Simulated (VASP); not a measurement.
A run of VASP 6.6.1 is set up as follows.

INCAR

```
PREC = Accurate
ENCUT = 520
EDIFF = 1E-6
ISMEAR = 0
SIGMA = 0.03
LREAL = False
LASPH = True
NELM = 120
ALGO = Normal
ISIF = 2
LWAVE = False
LCHARG = False
GGA = PE
NBANDS = 66
GGA_COMPAT = False
```

Contents of KPOINTS:

```
Automatic mesh
0
Gamma
  8 8 2
```

File POSCAR:

```
AlGaN2
1.0
    3.2165054456      0.0000000000      0.0000000000
    0.0000000000      3.2165054456      0.0000000000
    0.0000000000      0.0000000000     17.5900192591
Ga N Al
4 8 4
Direct
    0.0000000000      0.0000000000      0.0339965405
    0.5000000000      0.5000000000      0.1582396502
    0.0000000000      0.0000000000      0.2796942607
    0.5000000000      0.5000000000      0.4048065161
    0.0000000000      0.5000000000      0.0951597232
    0.5000000000      1.0000000000      0.2168294695
    0.0000000000      0.5000000000      0.3384986009
    0.5000000000      1.0000000000      0.4746644413
    0.0000000000      0.5000000000      0.4962618913
    0.5000000000      0.0000000000      0.6235946204
    0.0000000000      0.5000000000      0.7345025674
    0.5000000000      0.0000000000      0.8458652457
    0.5000000000      0.5000000000      0.5579787175
    0.0000000000      0.0000000000      0.6754396018
    0.5000000000      0.5000000000      0.7862778249
    0.0000000000      0.0000000000      0.8986274704
```

Potentials or basis: VASP PAW PBE potentials, release 64 (Ga_d, N, Al).

Command:

```sh
$ cat potpaw_PBE.64/Ga_d/POTCAR potpaw_PBE.64/N/POTCAR potpaw_PBE.64/Al/POTCAR > POTCAR
$ mpirun -np 1 vasp_std > vasp.out
```

Problem. Estimate the band gap on the k mesh.

Solution. Zero (bands 52 and 53 overlap by 1.31 eV).

Problem. Predict the largest force.

Solution. 0.032 eV/Å.

Stress tensor (GPa, compression positive):
```
 3.91  0.00  0.00
 0.00  0.81  0.00
 0.00  0.00 15.65
```

Timing: the PBE single point behind this (16 atoms in its input) took 11 min (wall time) on one MPI rank of virtual AMD Turin. The host was shared with other jobs, which can slow a run.
